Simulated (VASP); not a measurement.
Crystal: ZnS.

```
Zn S
1.0
     3.78187    0.00000    0.00000
    -1.89094    3.27520    0.00000
     0.00000    0.00000    6.20809
Zn S
2 2
Direct
  0.33333 0.66667 0.00049
  0.66667 0.33333 0.50049
  0.33333 0.66667 0.37451
  0.66667 0.33333 0.87451
```

Base run:

| Item | Value |
| --- | --- |
| Program | VASP 6.6.1 |
| Functional | HF |
| Potentials or basis | VASP PAW PBE potentials, release 64 (Zn, S) |
| Cutoff | 520 eV |
| k mesh | 6 × 6 × 4 |
| Occupations | gaussian, width 0.01 eV |
| Spin | no spin polarisation |

Its results: band gap on the k mesh 10.45 eV; pressure 10.9 GPa; largest force 0.006 eV/Å.

The run is repeated on the same cell with these changes: functional from HF to PBE0; share of exact exchange from 1 to 0.25. What comes out?

Band gap on the k mesh 4.21 eV; pressure 2.9 GPa; largest force 0.005 eV/Å.

Caveats: the PAW data sets were made with another functional, which shifts forces and pressure a little; the cell stands under pressure (at least some runs).

Wall-clock times with 4 atoms in the input: PBE0 single point, 30 min; HF single point, 42 min. They ran on 4 MPI ranks of AMD EPYC 9R45 (Zen 5). Launch command: `mpirun -np 4 vasp_std > vasp.out`. Each time covers all that its run computed. The hosts were shared with other jobs.
